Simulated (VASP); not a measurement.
# Co (Fm-3m) in VASP: notebook

The runs below take Co through single point, with revPBE.

Everything below comes from runs of VASP 6.6.1. Logs are shortened: lines on timing, memory, paths and dates and some standing lists are left out, and cuts for length are marked.

### 1 The cell of the first run

The structure is cubic, space group Fm-3m (No. 225). The conventional cell has a = 3.333 Å, b = 3.333 Å, c = 3.333 Å, α = 90.00°, β = 90.00°, γ = 90.00°. Within 3.1 Å of Co (site symmetry m-3m) lie 12 Co at 2.36 Å.

### 2 Single point, revPBE (volume scaled by 0.88)

INCAR

```
SYSTEM = Co
PREC     = Accurate       ! precision mode
ENCUT    = 520            ! plane-wave cutoff, eV
EDIFF    = 1E-6           ! SCF threshold, eV
ISMEAR   = -1             ! smearing method
SIGMA    = 0.1            ! smearing width, eV
LREAL    = .False.        ! projectors in reciprocal space
LASPH    = .True.         ! aspherical terms in the spheres
NELM     = 100            ! most SCF steps
ALGO     = Normal         ! electronic algorithm
ISIF     = 2              ! what is computed and relaxed
LWAVE    = .False.        ! write WAVECAR
LCHARG   = .True.         ! write CHGCAR
GGA      = RE             ! functional
LELF     = .True.         ! ELF
LVHAR    = .True.       
NBANDS   = 10             ! bands
```

KPOINTS

```
regular mesh
0
Gamma
  17 17 17
  0 0 0
```

POSCAR

```
Co
1.0
    0.0000000000      1.6662802013      1.6662802013
    1.6662802013      0.0000000000      1.6662802013
    1.6662802013      1.6662802013      0.0000000000
Co
1
Direct
    0.0000000000      0.0000000000      0.0000000000
```

Potentials or basis: VASP PAW PBE potentials, release 64 (Co).

The run is started by

```bash
cat potpaw_PBE.64/Co/POTCAR > POTCAR
mpirun -np 1 vasp_std > vasp.out
```

OUTCAR:

```text
SYSTEM = Co
   PREC = Accurate
   ENCUT = 520
   EDIFF = 1E-6
   ISMEAR = -1
   LREAL = .False.
   LASPH = .True.
   NELM = 100
   ISIF = 2
   GGA = RE

 ion  position               nearest neighbor table
   1  0.000  0.000  0.000-

  LATTYP: Found a face centered cubic cell.
 ALAT       =     3.3325604026

  Lattice vectors:

 A1 = (   0.0000000000,   1.6662802013,   1.6662802013)
 A2 = (   1.6662802013,   0.0000000000,   1.6662802013)
 A3 = (   1.6662802013,   1.6662802013,   0.0000000000)

Analysis of symmetry for initial positions (statically):
=====================================================================
 Subroutine PRICEL returns:
 Original cell was already a primitive cell.

 Routine SETGRP: Setting up the symmetry group for a
 face centered cubic supercell.

 Subroutine GETGRP returns: Found 48 space group operations
 (whereof 48 operations were pure point group operations)
 out of a pool of 48 trial point group operations.

The static configuration has the point symmetry O_h .

Analysis of symmetry for dynamics (positions and initial velocities):
=====================================================================
 Subroutine PRICEL returns:
 Original cell was already a primitive cell.

 Routine SETGRP: Setting up the symmetry group for a
 face centered cubic supercell.

 Subroutine GETGRP returns: Found 48 space group operations
 (whereof 48 operations were pure point group operations)
 out of a pool of 48 trial point group operations.

The dynamic configuration has the point symmetry O_h .

 Subroutine INISYM returns: Found 48 space group operations
 (whereof 48 operations are pure point group operations),
 and found     1 'primitive' translations

----------------------------------------------------------------------------------------

                                     Primitive cell

  volume of cell :       9.2528

  direct lattice vectors                    reciprocal lattice vectors
     0.000000000  1.666280201  1.666280201    -0.300069580  0.300069580  0.300069580
     1.666280201  0.000000000  1.666280201     0.300069580 -0.300069580  0.300069580
     1.666280201  1.666280201  0.000000000     0.300069580  0.300069580 -0.300069580

  length of vectors
     2.356476059  2.356476059  2.356476059     0.519735758  0.519735758  0.519735758

  position of ions in fractional coordinates (direct lattice)
     0.000000000  0.000000000  0.000000000

  ion indices of the primitive-cell ions
   primitive index   ion index
                 1           1

[... 72 lines left out ...]
   LREAL  =      F    real-space projection
   EDIFFG = 0.1E-04   stopping-criterion for IOM
   NSW    =      0    number of steps for IOM
   IBRION =     -1    ionic relax: 0-MD 1-quasi-New 2-CG
   NFREE  =      0    steps in history (QN), initial steepest desc. (CG)
   ISIF   =      2    stress and relaxation
   ISYM   =      2    0-nonsym 1-usesym 2-fastsym
   POTIM  = 0.5000    time-step for ionic-motion
   TEBEG  =    0.0;   TEEND  =   0.0 temperature during run
   PSTRESS=    0.0 pullay stress
   NELECT =       9.0000    total number of electrons
   NUPDOWN=      -1.0000    fix difference up-down
   EMIN   =  10.00;   EMAX   =-10.00  energy-range for DOS
   EFERMI =   0.00;   METHOD = LEGACY
   ISMEAR =    -1;   SIGMA  =   0.10  broadening in eV -4-tet -1-fermi 0-gaus
   EFERMI_NEDOS =   21; number of points for ismear=-14 and -15
   IALGO  =     38    algorithm
   IMIX   =      4    mixing-type and parameters
     AMIX     =   0.40;   BMIX     =  1.00
     AMIX_MAG =   1.60;   BMIX_MAG =  1.00
  volume/ion in A,a.u.               =       9.25        62.44
  Fermi-wavevector in a.u.,A,eV,Ry     =   1.622050  3.065230 35.797567  2.631047
  Thomas-Fermi vector in A             =   2.715727
   LORBIT       =      0    0 simple, 1 ext, 2 COOP (PROOUT), +10 PAW based schemes
   GGA     = RE    functional components
   LHFCALC =     F    Hartree Fock is set to
   AEXX    =    0.0000 exact exchange contribution
   IVDW    =     0    specifies the selected vdW correction
   LEPSILON=     F    determine dielectric tensor
   LRPA    =     F    only Hartree local field effects (RPA)
 non-spin polarized calculation
  energy-cutoff  :      520.00
  volume of cell :        9.25
 maximum number of plane-waves:       265
 NGX is ok and might be reduce to    18
   NGX =  9   NGY =  9   NGZ =  9

 number of electron       8.9999997 magnetization

 Free energy of the ion-electron system (eV)
  ---------------------------------------------------
  ext. energy  EPLUGINS =         0.00000000
  ---------------------------------------------------
  free energy    TOTEN  =        -6.30287573 eV

  energy without entropy =       -6.23829854  energy(sigma->0) =       -6.27058713

 E-fermi :  12.7655     XC(G=0): -14.3176

 val. band max:       12.7553311185   @ k =   0.2941   0.2941   0.0000
 cond. band min:      12.7683843130   @ k =  -0.2941   0.3529   0.0588
 fundamental gap:      0.0130531945
 Fermi energy:        12.7655008194

 k-point     1 :       0.0000    0.0000    0.0000
  band No.  band energies     occupation
      1       2.9300      2.00000
      2      10.5224      2.00000
      3      10.5224      2.00000
      4      10.5224      2.00000
      5      12.1013      1.99739
      6      12.1013      1.99739
      7      37.0925      0.00000
      8      42.9407      0.00000
      9      42.9407      0.00000
     10      42.9407      0.00000
[... 287 lines left out ...]
 k-point    24 :      -0.1176    0.0588    0.0000
  band No.  band energies     occupation
      1       3.8909      2.00000
      2      10.1897      2.00000
      3      10.7606      2.00000
      4      10.7660      2.00000
      5      11.8780      1.99972
      6      12.1600      1.99532
      7      35.1995      0.00000
      8      37.8073      0.00000
      9      41.4104      0.00000
     10      43.7860      0.00000

 [... further k-points ...]
[... 5 lines left out ...]
  --------------------------------------------------------------------------------------
  -------------------------------------------------------------------------------------
  Total        2.2848729      2.2848729      2.2848729      0.0000000      0.0000000      0.0000000
  in kB      395.6384824    395.6384824    395.6384824      0.0000000      0.0000000      0.0000000
  external PRESSURE =     395.6384824 kB  Pullay stress =       0.0000000 kB

 VOLUME and BASIS-vectors are now :
 -----------------------------------------------------------------------------
  energy-cutoff  :      520.00
  volume of cell :        9.25
      direct lattice vectors                 reciprocal lattice vectors
     0.000000000  1.666280201  1.666280201    -0.300069580  0.300069580  0.300069580
     1.666280201  0.000000000  1.666280201     0.300069580 -0.300069580  0.300069580
     1.666280201  1.666280201  0.000000000     0.300069580  0.300069580 -0.300069580

 POSITION                                       TOTAL-FORCE (eV/Angst)
 -----------------------------------------------------------------------------------
      0.00000      0.00000      0.00000         0.000000      0.000000      0.000000
 -----------------------------------------------------------------------------------
    total drift:                                0.000000     -0.000000      0.000000

  FREE ENERGIE OF THE ION-ELECTRON SYSTEM (eV)
  ---------------------------------------------------
  free  energy   TOTEN  =        -6.3028757271 eV

  energy  without entropy=       -6.2382985424  energy(sigma->0) =       -6.27058713
```

OSZICAR:

```text
N       E                     dE             d eps       ncg     rms          rms(c)
DAV:   1     0.233441950871E+02    0.23344E+02   -0.41287E+03  3332   0.111E+03
DAV:   2    -0.671768715542E+01   -0.30062E+02   -0.28561E+02  3404   0.157E+02
DAV:   3    -0.745514458551E+01   -0.73746E+00   -0.73449E+00  3678   0.303E+01
DAV:   4    -0.746359372621E+01   -0.84491E-02   -0.84460E-02  3716   0.289E+00
DAV:   5    -0.746383912904E+01   -0.24540E-03   -0.24540E-03  3966   0.447E-01    0.117E+01
DAV:   6    -0.644147050774E+01    0.10224E+01   -0.10783E+01  3654   0.509E+01    0.289E+00
DAV:   7    -0.632558887052E+01    0.11588E+00   -0.85283E-01  3678   0.140E+01    0.177E+00
DAV:   8    -0.630497513084E+01    0.20614E-01   -0.22690E-02  4716   0.161E+00    0.471E-01
DAV:   9    -0.630287782095E+01    0.20973E-02   -0.12407E-03  4758   0.272E-01    0.795E-02
DAV:  10    -0.630287938175E+01   -0.15608E-05   -0.83524E-06  3826   0.435E-02    0.206E-02
DAV:  11    -0.630287527051E+01    0.41112E-05   -0.91479E-07  2252   0.133E-02    0.355E-03
DAV:  12    -0.630287572710E+01   -0.45660E-06   -0.23419E-08  1762   0.230E-03
   1 F= -.63028757E+01 E0= -.62705871E+01  d E =-.645772E-01
```

It took 25 s on 1 thread of Intel Xeon 8259CL, shared host; peak memory 0.1 GiB.

Results:

```
Free energy : -6.3029 eV
Pressure    : 39.6 GPa
```

Caveat: the PAW data sets were made with another functional, which shifts forces and pressure a little; the run has no spin polarisation. Spin polarisation is off, so any magnetic state and its effect on volume and gap are missing.

### 3 Single point, revPBE (volume scaled by 0.92)

INCAR

```
SYSTEM = Co
ALGO = Normal
EDIFF = 1E-6
ENCUT = 520
GGA = RE
ISIF = 2
ISMEAR = -1
LASPH = .True.
LCHARG = .False.
LREAL = .False.
LWAVE = .False.
NBANDS = 10
NELM = 80
PREC = Accurate
SIGMA = 0.1
```

KPOINTS

```
k-points
0
Gamma
  17 17 17
  0 0 0
```

POSCAR

```
Co
1.0
    0.0000000000      1.6911537221      1.6911537221
    1.6911537221      0.0000000000      1.6911537221
    1.6911537221      1.6911537221      0.0000000000
Co
1
Direct
    0.0000000000      0.0000000000      0.0000000000
```

Potentials or basis: VASP PAW PBE potentials, release 64 (Co).

The run is started by

```bash
cat potpaw_PBE.64/Co/POTCAR > POTCAR
mpirun -np 1 vasp_std > vasp.out
```

It took 27 s on 1 thread of Intel Xeon 8259CL, shared host; peak memory 0.1 GiB.

The run converged. Its results:

| Property | Result |
| --- | --- |
| Free energy | -6.3840 eV |
| Pressure | 23.0 GPa |

Levels at points of the mesh, in eV from the Fermi level:
| k point | band 2 | band 3 | band 4 | band 5 | band 6 | band 7 |
| --- | --- | --- | --- | --- | --- | --- |
| (0.00, 0.00, 0.00) | -2.10 | -2.10 | -2.10 | -0.62 | -0.62 | 23.99 |

Caveat: the PAW data sets were made with another functional, which shifts forces and pressure a little; the run has no spin polarisation.

### 4 Single point, revPBE (volume scaled by 0.96)

INCAR

```
SYSTEM = Co
PREC = Accurate ; ENCUT = 520
EDIFF = 1E-7 ; ISMEAR = -1
SIGMA = 0.1 ; LREAL = .FALSE.
LASPH = .TRUE. ; NELM = 60
ALGO = Normal ; ISIF = 2
LWAVE = .FALSE. ; LCHARG = .FALSE.
GGA = RE ; NBANDS = 10
```

KPOINTS

```
regular mesh
0
G
  17 17 17
  0 0 0
```

POSCAR

```
Co
1.0
    0.0000000000      1.7153163255      1.7153163255
    1.7153163255      0.0000000000      1.7153163255
    1.7153163255      1.7153163255      0.0000000000
Co
1
Direct
    0.0000000000      0.0000000000      0.0000000000
```

Potentials or basis: VASP PAW PBE potentials, release 64 (Co).

The run is started by

```bash
cat potpaw_PBE.64/Co/POTCAR > POTCAR
mpirun -np 1 vasp_std > vasp.out
```

OUTCAR:

```text
SYSTEM = Co
   PREC = Accurate
   ENCUT = 520
   EDIFF = 1E-7
   ISMEAR = -1
   LREAL = .FALSE.
   LASPH = .TRUE.
   NELM = 60
   ISIF = 2
   GGA = RE

 ion  position               nearest neighbor table
   1  0.000  0.000  0.000-

  LATTYP: Found a face centered cubic cell.
 ALAT       =     3.4306326510

  Lattice vectors:

 A1 = (   0.0000000000,   1.7153163255,   1.7153163255)
 A2 = (   1.7153163255,   0.0000000000,   1.7153163255)
 A3 = (   1.7153163255,   1.7153163255,   0.0000000000)

Analysis of symmetry for initial positions (statically):
[... 483 lines left out ...]
      5      10.5236      1.99914
      6      10.7692      1.98998
      7      32.7046      0.00000
      8      35.2605      0.00000
      9      38.6334      0.00000
     10      40.8922      0.00000

 [... further k-points ...]
[... 5 lines left out ...]
  --------------------------------------------------------------------------------------
  -------------------------------------------------------------------------------------
  Total        0.6185174      0.6185174      0.6185174     -0.0000000      0.0000000     -0.0000000
  in kB       98.1747564     98.1747564     98.1747564     -0.0000000      0.0000000     -0.0000000
  external PRESSURE =      98.1747564 kB  Pullay stress =       0.0000000 kB

 VOLUME and BASIS-vectors are now :
 -----------------------------------------------------------------------------
  energy-cutoff  :      520.00
  volume of cell :       10.09
      direct lattice vectors                 reciprocal lattice vectors
     0.000000000  1.715316325  1.715316325    -0.291491425  0.291491425  0.291491425
     1.715316325  0.000000000  1.715316325     0.291491425 -0.291491425  0.291491425
     1.715316325  1.715316325  0.000000000     0.291491425  0.291491425 -0.291491425

 POSITION                                       TOTAL-FORCE (eV/Angst)
 -----------------------------------------------------------------------------------
      0.00000      0.00000      0.00000        -0.000000      0.000000      0.000000
 -----------------------------------------------------------------------------------
    total drift:                                0.000000     -0.000000      0.000000

  FREE ENERGIE OF THE ION-ELECTRON SYSTEM (eV)
  ---------------------------------------------------
  free  energy   TOTEN  =        -6.4263097301 eV

  energy  without entropy=       -6.3521535090  energy(sigma->0) =       -6.38923162
```

OSZICAR:

```text
N       E                     dE             d eps       ncg     rms          rms(c)
DAV:   1     0.230147696605E+02    0.23015E+02   -0.42189E+03  3348   0.110E+03
DAV:   2    -0.692178774029E+01   -0.29937E+02   -0.28552E+02  3370   0.156E+02
DAV:   3    -0.763997733878E+01   -0.71819E+00   -0.71369E+00  3690   0.301E+01
DAV:   4    -0.764843655214E+01   -0.84592E-02   -0.84570E-02  3808   0.289E+00
DAV:   5    -0.764866829085E+01   -0.23174E-03   -0.23173E-03  3870   0.437E-01    0.106E+01
DAV:   6    -0.662223138474E+01    0.10264E+01   -0.13396E+01  3598   0.548E+01    0.334E+00
DAV:   7    -0.644672825754E+01    0.17550E+00   -0.14335E+00  3672   0.172E+01    0.143E+00
DAV:   8    -0.642889497018E+01    0.17833E-01   -0.23837E-02  4764   0.169E+00    0.446E-01
DAV:   9    -0.642630824784E+01    0.25867E-02   -0.21100E-03  4778   0.324E-01    0.773E-02
DAV:  10    -0.642631348551E+01   -0.52377E-05   -0.13794E-05  3668   0.538E-02    0.292E-02
DAV:  11    -0.642630921657E+01    0.42689E-05   -0.80891E-07  3746   0.112E-02    0.342E-03
DAV:  12    -0.642630951838E+01   -0.30181E-06   -0.10144E-08  2078   0.123E-03    0.160E-03
DAV:  13    -0.642630972670E+01   -0.20832E-06   -0.82121E-09  1730   0.704E-04    0.577E-05
DAV:  14    -0.642630973012E+01   -0.34183E-08   -0.52986E-10  1698   0.244E-04
   1 F= -.64263097E+01 E0= -.63892316E+01  d E =-.741562E-01
```

stdout:

```text
POSCAR found type information on POSCAR Co
 POSCAR found :  1 types and       1 ions
 scaLAPACK will be used
 -----------------------------------------------------------------------------
|                                                                             |
|                                                                             |
|     You enforced a specific xc type in the INCAR file but a different       |
|     I HOPE YOU KNOW WHAT YOU ARE DOING!                                     |
|                                                                             |
 -----------------------------------------------------------------------------

 LDA part: xc-table for (Slater+PW92), standard interpolation
 POSCAR, INCAR and KPOINTS ok, starting setup
 FFT: planning ... GRIDC
 FFT: planning ... GRID_SOFT
 FFT: planning ... GRID
 WAVECAR not read
 entering main loop
```

It took 28 s on 1 thread of Intel Xeon 8259CL, shared host; peak memory 0.1 GiB.

What came out:

```
Free energy : -6.4263 eV
Pressure    : 9.8 GPa
```

Caveat: the PAW data sets were made with another functional, which shifts forces and pressure a little; the run has no spin polarisation.

### 5 Overview

| cell | gap on the mesh (eV) | pressure (GPa) |
| --- | --- | --- |
| a = 2.356 Å, angles 60.0°, 1 atom | none | 39.6 |
| a = 2.392 Å, angles 60.0°, 1 atom | none | 23.0 |
| a = 2.426 Å, angles 60.0°, 1 atom | none | 9.8 |

Alike in all rows: task single point; level revPBE; potentials or basis VASP PAW PBE potentials, release 64 (Co); no spin polarisation; k mesh 17 × 17 × 17; cutoff (eV) 520; smearing fermi-dirac 0.1 eV.

Caveats: the PAW data sets were made with another functional, which shifts forces and pressure a little; the run has no spin polarisation.

Absolute energies hang on the potentials; compare differences alone.
